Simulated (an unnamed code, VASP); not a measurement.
# Two plane-wave programs on La

POSCAR

```
La
1.0
    3.8855770862      0.0000000000      0.0000000000
   -1.9427885431      3.3650084650      0.0000000000
    0.0000000000      0.0000000000     12.3755337519
La
4
Direct
    0.0000000000      1.0000000000      0.0000000000
    0.0000000000      1.0000000000      0.5000000000
    0.3333333333      0.6666666667      0.7500000000
    0.6666666667      0.3333333333      0.2500000000
```

The input INCAR.step1:

```
  ALGO = Normal
  EDIFF = 1E-4
  ENCUT = 520
  GGA = PE
  ISMEAR = -1
  LASPH = T
  LCHARG = F
  LREAL = F
  LWAVE = T
  NBANDS = 30
  NELM = 100
  PREC = Accurate
  SIGMA = 0.1
```

The input INCAR.step2:

```
  ALGO = Normal
  EDIFF = 1E-7
  ENCUT = 520
  ISIF = 2
  ISMEAR = -1
  ISTART = 1
  LASPH = T
  LCHARG = F
  LMIXTAU = T
  LREAL = F
  LWAVE = F
  METAGGA = R2SCAN
  NBANDS = 30
  NELM = 100
  PREC = Accurate
  SIGMA = 0.1
```

Contents of KPOINTS:

```
k-points
0
Gamma
  13 13 4
```

Input for the unnamed code:

```yaml
crystal:
  lattice:
    - [3.8855770862, 0.0, 0.0]
    - [-1.9427885431, 3.365008465, 0.0]
    - [0.0, 0.0, 12.3755337519]
  atoms:
    - { symbol: La, position: [0.0, 1.0, 0.0] }
    - { symbol: La, position: [0.0, 1.0, 0.5] }
    - { symbol: La, position: [0.3333333333, 0.6666666667, 0.75] }
    - { symbol: La, position: [0.6666666667, 0.3333333333, 0.25] }
hamiltonian:
  xc: r2scan
  pseudopotentials:
    kind: paw
    paw:
      La: "pseudopotentials/La.paw"
basis:
  ecutwfc: 500
  fft_grid_basis: typed
kpoints:
  mp_grid: { grid: [13, 13, 4], shift: [0, 0, 0] }
magnetization:
  spin_polarized: false
scf:
  occupations: { method: fermi_dirac, width: 0.1 }
output:
  stress: true
```

Alike in both runs: task single point; functional r2SCAN; k mesh 13 × 13 × 4; occupations fermi-dirac, width 0.1 eV; no spin polarisation.

```csv
,VASP,unnamed code
version,VASP 6.6.1,unnamed code
potentials or method,"VASP PAW PBE potentials, release 64 (La)","plane waves (500 eV) with PAW, scalar-relativistic"
plane-wave cutoff (eV),520,500
valence electrons in the cell,44,44
```

VASP gave:

* pressure (GPa): -1.6
* traceless stress, the component that is largest in VASP (GPa): 0.06

Estimate the unnamed code's values.

pressure (GPa): -1.7; traceless stress, the component that is largest in VASP (GPa): 0.05.

VASP's potentials were made for PBE, not for r2SCAN.

Spin-orbit coupling is off throughout.
